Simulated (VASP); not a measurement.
# WS2 in VASP: a series of runs

Runs on WS2. Level: PBEsol. Tasks: single point.

Everything below comes from runs of VASP 6.6.1. Logs are shortened: lines on timing, memory, paths and dates and some standing lists are left out, and cuts for length are marked.

### Step 1. The cell of the first run

The cell holds a slab with vacuum, 3 atoms: a = 3.146 Å, b = 3.158 Å, c = 16.953 Å, α = 90.00°, β = 90.00°, γ = 119.88°.

### Step 2. Single point, PBEsol (strain +0.0050 x Voigt [0, 1, 0, 0, 0, 0])

Contents of INCAR:

```
SYSTEM = WS2
PREC = Accurate
ENCUT = 520
EDIFF = 1E-7
ISMEAR = 0
SIGMA = 0.05
LREAL = .False.
LASPH = .True.
NELM = 80
ALGO = Normal
ISIF = 2
LWAVE = .False.
LCHARG = .True.
GGA = PS
LELF = .True.
LVHAR = .True.
NBANDS = 20
```

Contents of KPOINTS:

```
Automatic mesh
0
Gamma
  12 12 2
  0 0 0
```

Contents of POSCAR:

```
WS2
1.0
    3.1457762098      0.0000000000      0.0000000000
   -1.5728881049      2.7379437229      0.0000000000
    0.0000000000      0.0000000000     16.9534209708
W S
1 2
Direct
    0.3333333333      0.6666666667      0.0000000000
    0.6666666667      0.3333333333      0.9075761480
    0.6666666667      0.3333333333      0.0924238520
```

Potentials or basis: VASP PAW PBE potentials, release 64 (W_sv, S).

Started as:

```console
$ cat potpaw_PBE.64/W_sv/POTCAR potpaw_PBE.64/S/POTCAR > POTCAR
$ mpirun -np 1 vasp_std > vasp.out
```

OUTCAR:

```text
SYSTEM = WS2
   PREC = Accurate
   ENCUT = 520
   EDIFF = 1E-7
   ISMEAR = 0
   LREAL = .False.
   LASPH = .True.
   NELM = 80
   ISIF = 2
   GGA = PS

 ion  position               nearest neighbor table
   1  0.333  0.667  0.000-   2 2.40   3 2.40   2 2.40   3 2.40   2 2.41   3 2.41
   2  0.667  0.333  0.908-   1 2.40   1 2.40   1 2.41
   3  0.667  0.333  0.092-   1 2.40   1 2.40   1 2.41

  LATTYP: Found a base centered orthorhombic cell.
 ALAT       =     3.1457762098
 B/A-ratio  =     1.7407110616
 C/A-ratio  =     5.3892647919

  Lattice vectors:

 A1 = (   1.5728881049,  -2.7379437229,   0.0000000000)
 A2 = (   1.5728881049,   2.7379437229,   0.0000000000)
 A3 = (   0.0000000000,   0.0000000000,  16.9534209708)

Analysis of symmetry for initial positions (statically):
=====================================================================
 Subroutine PRICEL returns:
 Original cell was already a primitive cell.

 Routine SETGRP: Setting up the symmetry group for a
 base centered orthorhombic supercell.

 Subroutine GETGRP returns: Found  4 space group operations
 (whereof  4 operations were pure point group operations)
 out of a pool of  8 trial point group operations.

The static configuration has the point symmetry C_2v.

Analysis of symmetry for dynamics (positions and initial velocities):
=====================================================================
 Subroutine PRICEL returns:
 Original cell was already a primitive cell.

 Routine SETGRP: Setting up the symmetry group for a
 base centered orthorhombic supercell.

 Subroutine GETGRP returns: Found  4 space group operations
 (whereof  4 operations were pure point group operations)
 out of a pool of  8 trial point group operations.

The dynamic configuration has the point symmetry C_2v.

 Subroutine INISYM returns: Found  4 space group operations
 (whereof  4 operations are pure point group operations),
 and found     1 'primitive' translations

----------------------------------------------------------------------------------------

                                     Primitive cell

  volume of cell :     146.0191

  direct lattice vectors                    reciprocal lattice vectors
     3.145776210  0.000000000  0.000000000     0.317886567  0.182618801  0.000000000
    -1.572888105  2.737943723  0.000000000     0.000000000  0.365237602  0.000000000
     0.000000000  0.000000000 16.953420971     0.000000000  0.000000000  0.058985145

  length of vectors
     3.145776210  3.157580216 16.953420971     0.366608096  0.365237602  0.058985145

  position of ions in fractional coordinates (direct lattice)
     0.333333333  0.666666667  0.000000000
     0.666666667  0.333333333  0.907576148
     0.666666667  0.333333333  0.092423852

  ion indices of the primitive-cell ions
   primitive index   ion index
                 1           1
                 2           2
                 3           3

----------------------------------------------------------------------------------------

 KPOINTS: Automatic mesh

Automatic generation of k-mesh.
 Grid dimensions read from file:
 generate k-points for:   12   12    2

 Generating k-lattice:

  Cartesian coordinates                     Fractional coordinates (reciprocal lattice)
     0.026490547  0.015218233  0.000000000     0.083333333  0.000000000  0.000000000
     0.000000000  0.030436467  0.000000000     0.000000000  0.083333333  0.000000000
     0.000000000  0.000000000  0.029492573     0.000000000  0.000000000  0.500000000

  Length of vectors
     0.030550675  0.030436467  0.029492573

  Shift w.r.t. Gamma in fractional coordinates (k-lattice)
     0.000000000  0.000000000  0.000000000

 Subroutine IBZKPT returns following result:
 ===========================================

 Found     86 irreducible k-points:

 Following reciprocal coordinates:
            Coordinates               Weight
  0.000000  0.000000  0.000000      1.000000
  0.083333 -0.000000  0.000000      4.000000
  0.166667  0.000000  0.000000      4.000000
  0.250000 -0.000000  0.000000      4.000000
  0.333333  0.000000  0.000000      4.000000
  0.416667  0.000000  0.000000      4.000000
[... 16 lines left out ...]
  0.333333  0.166667  0.000000      4.000000
  0.416667  0.166667  0.000000      4.000000
 [... further k-points ...]
   k-points           NKPTS =     86   k-points in BZ     NKDIM =     86   number of bands    NBANDS=     20
   number of dos      NEDOS =    301   number of ions     NIONS =      3
   total plane-waves  NPLWV =  72576
   dimension x,y,z NGX =    24 NGY =   24 NGZ =  126
   dimension x,y,z NGXF=    48 NGYF=   48 NGZF=  252
   ions per type =               1   2
   NGX,Y,Z   is equivalent  to a cutoff of  12.68, 12.64, 12.36 a.u.
   NGXF,Y,Z  is equivalent  to a cutoff of  25.37, 25.27, 24.71 a.u.
 SYSTEM =  WS2
   PREC   = accura    normal or accurate (medium, high low for compatibility)
   ISTART =      0    job   : 0-new  1-cont  2-samecut
   ICHARG =      2    charge: 1-file 2-atom 10-const
   ISPIN  =      1    spin polarized calculation?
   LNONCOLLINEAR =      F non collinear calculations
   LSORBIT =      F    spin-orbit coupling
   LASPH  =      T    aspherical Exc in radial PAW
   ENCUT  =  520.0 eV  38.22 Ry    6.18 a.u.   5.85  5.87 31.52*2*pi/ulx,y,z
   NELM   =     80;   NELMIN=  2; NELMDL= -5     # of ELM steps
   EDIFF  = 0.1E-06   stopping-criterion for ELM
   LREAL  =      F    real-space projection
   EDIFFG = 0.1E-05   stopping-criterion for IOM
   NSW    =      0    number of steps for IOM
   IBRION =     -1    ionic relax: 0-MD 1-quasi-New 2-CG
   NFREE  =      0    steps in history (QN), initial steepest desc. (CG)
   ISIF   =      2    stress and relaxation
   ISYM   =      2    0-nonsym 1-usesym 2-fastsym
   POTIM  = 0.5000    time-step for ionic-motion
   TEBEG  =    0.0;   TEEND  =   0.0 temperature during run
   PSTRESS=    0.0 pullay stress
   NELECT =      26.0000    total number of electrons
   NUPDOWN=      -1.0000    fix difference up-down
   EMIN   =  10.00;   EMAX   =-10.00  energy-range for DOS
   EFERMI =   0.00;   METHOD = LEGACY
   ISMEAR =     0;   SIGMA  =   0.05  broadening in eV -4-tet -1-fermi 0-gaus
   EFERMI_NEDOS =   21; number of points for ismear=-14 and -15
   IALGO  =     38    algorithm
   IMIX   =      4    mixing-type and parameters
     AMIX     =   0.40;   BMIX     =  1.00
     AMIX_MAG =   1.60;   BMIX_MAG =  1.00
  volume/ion in A,a.u.               =      48.67       328.46
  Fermi-wavevector in a.u.,A,eV,Ry     =   0.921007  1.740450 11.541184  0.848253
  Thomas-Fermi vector in A             =   2.046375
   LORBIT       =      0    0 simple, 1 ext, 2 COOP (PROOUT), +10 PAW based schemes
   GGA     = PS    functional components
   LHFCALC =     F    Hartree Fock is set to
   AEXX    =    0.0000 exact exchange contribution
   IVDW    =     0    specifies the selected vdW correction
   LEPSILON=     F    determine dielectric tensor
   LRPA    =     F    only Hartree local field effects (RPA)
 non-spin polarized calculation
 Gauss-broadening in eV      SIGMA  =   0.05
  energy-cutoff  :      520.00
  volume of cell :      146.02
 maximum number of plane-waves:      3968
   NGX = 11   NGY = 11   NGZ = 63

 number of electron      25.9999998 magnetization

 Free energy of the ion-electron system (eV)
  ---------------------------------------------------
  ext. energy  EPLUGINS =         0.00000000
  ---------------------------------------------------
  free energy    TOTEN  =       -25.24813411 eV

  energy without entropy =      -25.24813411  energy(sigma->0) =      -25.24813411

 E-fermi :  -0.7335     XC(G=0):  -4.5908

 val. band max:       -1.1721742115   @ k =   0.3333   0.3333   0.0000
 cond. band min:       0.7395856038   @ k =   0.3333   0.3333   0.0000
 fundamental gap:      1.9117598153
 Fermi energy:        -0.7334568120

 k-point     1 :       0.0000    0.0000    0.0000
  band No.  band energies     occupation
      1     -75.0908      2.00000
      2     -39.3615      2.00000
      3     -39.1799      2.00000
      4     -39.1712      2.00000
      5     -16.0292      2.00000
      6     -14.3444      2.00000
[... 12 lines left out ...]
     19       4.3854      0.00000
     20       4.4645      0.00000

 k-point     2 :       0.0833   -0.0000    0.0000
  band No.  band energies     occupation
      1     -75.0895      2.00000
      2     -39.3569      2.00000
      3     -39.1997      2.00000
      4     -39.1829      2.00000
      5     -15.9089      2.00000
      6     -14.3000      2.00000
[... 12 lines left out ...]
     19       4.5256      0.00000
     20       4.8727      0.00000

 k-point     3 :       0.1667    0.0000    0.0000
  band No.  band energies     occupation
      1     -75.0859      2.00000
      2     -39.3443      2.00000
      3     -39.2684      2.00000
      4     -39.1998      2.00000
      5     -15.5661      2.00000
      6     -14.1737      2.00000
[... 12 lines left out ...]
     19       4.9287      0.00000
     20       5.7409      0.00000

 k-point     4 :       0.2500   -0.0000    0.0000
  band No.  band energies     occupation
      1     -75.0811      2.00000
      2     -39.3616      2.00000
      3     -39.3269      2.00000
      4     -39.2220      2.00000
      5     -15.0556      2.00000
      6     -13.9876      2.00000
[... 12 lines left out ...]
     19       5.5371      0.00000
     20       6.2305      0.00000

 k-point     5 :       0.3333    0.0000    0.0000
  band No.  band energies     occupation
      1     -75.0763      2.00000
      2     -39.4535      2.00000
      3     -39.3096      2.00000
      4     -39.2440      2.00000
      5     -14.4750      2.00000
      6     -13.7820      2.00000
[... 12 lines left out ...]
     19       6.1325      0.00000
     20       6.2160      0.00000

 k-point     6 :       0.4167    0.0000    0.0000
  band No.  band energies     occupation
      1     -75.0727      2.00000
      2     -39.5199      2.00000
      3     -39.2968      2.00000
      4     -39.2600      2.00000
      5     -13.9811      2.00000
      6     -13.6158      2.00000
[... 12 lines left out ...]
     19       6.3542      0.00000
     20       6.5309      0.00000

 k-point     7 :       0.5000   -0.0000    0.0000
  band No.  band energies     occupation
      1     -75.0714      2.00000
      2     -39.5440      2.00000
      3     -39.2921      2.00000
      4     -39.2659      2.00000
      5     -13.7789      2.00000
      6     -13.5509      2.00000
[... 12 lines left out ...]
     19       6.4531      0.00000
     20       6.7672      0.00000
[... 277 lines left out ...]
 k-point    20 :       0.0833    0.1667    0.0000
  band No.  band energies     occupation
      1     -75.0831      2.00000
      2     -39.3337      2.00000
      3     -39.3266      2.00000
      4     -39.2122      2.00000
      5     -15.2553      2.00000
      6     -14.0618      2.00000
[... 12 lines left out ...]
     19       5.3110      0.00000
     20       6.2273      0.00000

 k-point    21 :       0.1667    0.1667    0.0000
  band No.  band energies     occupation
      1     -75.0789      2.00000
      2     -39.3916      2.00000
      3     -39.3187      2.00000
      4     -39.2466      2.00000
      5     -14.7857      2.00000
      6     -13.8891      2.00000
[... 12 lines left out ...]
     19       5.9208      0.00000
     20       6.8344      0.00000

 k-point    22 :       0.2500    0.1667    0.0000
  band No.  band energies     occupation
      1     -75.0746      2.00000
      2     -39.4531      2.00000
      3     -39.3036      2.00000
      4     -39.2841      2.00000
      5     -14.2552      2.00000
      6     -13.6948      2.00000
[... 12 lines left out ...]
     19       6.5124      0.00000
     20       6.6458      0.00000

 k-point    23 :       0.3333    0.1667    0.0000
  band No.  band energies     occupation
      1     -75.0715      2.00000
      2     -39.4973      2.00000
      3     -39.3124      2.00000
      4     -39.2925      2.00000
      5     -13.8103      2.00000
      6     -13.5342      2.00000
[... 12 lines left out ...]
     19       7.1182      0.00000
     20       7.3623      0.00000

 k-point    24 :       0.4167    0.1667    0.0000
  band No.  band energies     occupation
      1     -75.0703      2.00000
      2     -39.5139      2.00000
      3     -39.3229      2.00000
      4     -39.2883      2.00000
      5     -13.6286      2.00000
      6     -13.4693      2.00000
[... 12 lines left out ...]
     19       7.5015      0.00000
     20       8.1244      0.00000

 [... further k-points ...]

------------------------ aborting loop because EDIFF is reached ----------------------------------------

  FORCE on cell =-STRESS in cart. coord.  units (eV):
  Direction    XX          YY          ZZ          XY          YZ          ZX
  --------------------------------------------------------------------------------------
  -------------------------------------------------------------------------------------
  Total       -0.1037168     -0.4528867     -0.1465468      0.0000000      0.0000000      0.0000000
  in kB       -1.1380206     -4.9692452     -1.6079670      0.0000000      0.0000000      0.0000000
  external PRESSURE =      -2.5717443 kB  Pullay stress =       0.0000000 kB

 VOLUME and BASIS-vectors are now :
 -----------------------------------------------------------------------------
  energy-cutoff  :      520.00
  volume of cell :      146.02
      direct lattice vectors                 reciprocal lattice vectors
     3.145776210  0.000000000  0.000000000     0.317886567  0.182618801  0.000000000
    -1.572888105  2.737943723  0.000000000     0.000000000  0.365237602  0.000000000
     0.000000000  0.000000000 16.953420971     0.000000000  0.000000000  0.058985145

 POSITION                                       TOTAL-FORCE (eV/Angst)
 -----------------------------------------------------------------------------------
     -0.00000      1.82530      0.00000        -0.000000      0.035442      0.000000
      1.57289      0.91265     15.38652         0.000000     -0.017721      0.037733
      1.57289      0.91265      1.56690         0.000000     -0.017721     -0.037733
 -----------------------------------------------------------------------------------
    total drift:                               -0.000000     -0.000006      0.000000

  FREE ENERGIE OF THE ION-ELECTRON SYSTEM (eV)
  ---------------------------------------------------
  free  energy   TOTEN  =       -25.2481341138 eV

  energy  without entropy=      -25.2481341138  energy(sigma->0) =      -25.24813411
```

It took 9.1 min on 1 thread of AMD EPYC (Zen 3), shared host; peak memory 0.37 GiB.

Results:

```
Free energy            : -25.2481 eV
Largest force          : 0.042 eV/Å
Band gap on the k mesh : 1.91 eV
```

Forces in eV/Å, atoms in the order of the input:
```
W    0.000  0.035  0.000
S    0.000 -0.018  0.038
S    0.000 -0.018 -0.038
```

Caveat: the cell differs from its parent crystal (strain +0.0050 x Voigt [0, 1, 0, 0, 0, 0]); there is no dipole correction, which matters where the two faces differ; the PAW data sets were made with another functional, which shifts forces and pressure a little; spin-orbit coupling is left out, which moves the levels of the heavy elements.

### Step 3. Single point, PBEsol (strain +0.0100 x Voigt [0, 1, 0, 0, 0, 0])

Contents of INCAR:

```
PREC = Accurate
ENCUT = 520
EDIFF = 1E-6
ISMEAR = 0
SIGMA = 0.05
LREAL = False
LASPH = True
NELM = 80
ALGO = Normal
ISIF = 2
LWAVE = False
LCHARG = False
GGA = PS
NBANDS = 20
```

Contents of KPOINTS:

```
regular mesh
0
Gamma
  12 12 2
```

Edit POSCAR of step 2 so:

```diff
@@ -3,3 +3,3 @@
     3.1457762098      0.0000000000      0.0000000000
-   -1.5728881049      2.7379437229      0.0000000000
+   -1.5728881049      2.7515653334      0.0000000000
     0.0000000000      0.0000000000     16.9534209708
```

Potentials or basis: VASP PAW PBE potentials, release 64 (W_sv, S).

Started as:

```console
$ cat potpaw_PBE.64/W_sv/POTCAR potpaw_PBE.64/S/POTCAR > POTCAR
$ mpirun -np 1 vasp_std > vasp.out
```

It took 7.8 min on 1 thread of AMD EPYC (Zen 3), shared host; peak memory 0.37 GiB.

It converged, with:

| Quantity | Value |
| --- | --- |
| Free energy | -25.2448 eV |
| Largest force | 0.101 eV/Å |
| Band gap on the k mesh | 1.88 eV |

Forces on the atoms (eV/Å):
```
W    0.000  0.068  0.000
S    0.000 -0.034  0.095
S    0.000 -0.034 -0.095
```

Levels at points of the mesh, in eV from the valence-band top:
```
           k point  band 11  band 12  band 13  band 14  band 15  band 16
(0.00, 0.00, 0.00)    -1.61    -1.56    -0.09     2.90     3.00     3.08
(0.50, 0.00, 0.00)    -2.15    -1.25    -0.94     2.94     3.39     4.06
(0.00, 0.50, 0.00)    -2.18    -1.15    -0.98     2.93     3.37     4.09
(0.00, 0.00, 0.50)    -1.61    -1.56    -0.09     2.90     3.00     3.08
(0.50, 0.00, 0.50)    -2.15    -1.25    -0.94     2.94     3.39     4.06
(0.00, 0.50, 0.50)    -2.18    -1.15    -0.98     2.93     3.37     4.09
```

Caveat: the cell differs from its parent crystal (strain +0.0100 x Voigt [0, 1, 0, 0, 0, 0]); there is no dipole correction, which matters where the two faces differ; the PAW data sets were made with another functional, which shifts forces and pressure a little; spin-orbit coupling is left out, which moves the levels of the heavy elements.

(Continued in part 2 of 2.)
